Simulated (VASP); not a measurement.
Mg4O: single point with LDA

System: Mg4O, a slab with vacuum.

```
Mg O
1.0
     3.14661    0.00000    0.00000
     0.00000    5.03889    0.00000
     0.00000    0.00000   20.58461
Mg O
4 1
Direct
  0.00000 0.75000 0.19432
  0.50000 0.25000 0.23845
  0.50000 0.75000 0.33061
  0.00000 0.25000 0.36846
  0.12500 0.37500 0.45833
```

- Program: VASP 6.6.1
- Task: single point
- Functional: LDA
- Potentials or basis: VASP PAW LDA potentials, release 64 (Mg, O)
- Cutoff: 520 eV
- k mesh: 8 × 5 × 1
- Occupations: methfessel-paxton, width 0.1 eV
- Spin: no spin polarisation

* Largest force: 2.666 eV/Å
* Band gap on the k mesh: zero (bands 7 and 8 overlap by 0.28 eV)

Forces in eV/Å, atoms in the order of the input:
```
Mg   0.000 -0.006  0.279
Mg   0.008  0.006 -0.066
Mg  -0.073 -0.259  0.357
Mg  -0.022  0.435  2.088
O    0.088 -0.176 -2.658
```

Levels at points of the mesh, in eV from the Fermi level:
```csv
k point,band 5,band 6,band 7,band 8,band 9,band 10
"(0.00, 0.00, 0.00)",-0.92,-0.48,-0.03,0.18,0.29,1.66
"(0.50, 0.00, 0.00)",-0.91,-0.18,0.04,0.43,2.53,2.87
```

Run time: 3.2 min on 1 thread of Intel Xeon 8481C, with other jobs on the host, peak memory 0.35 GiB.
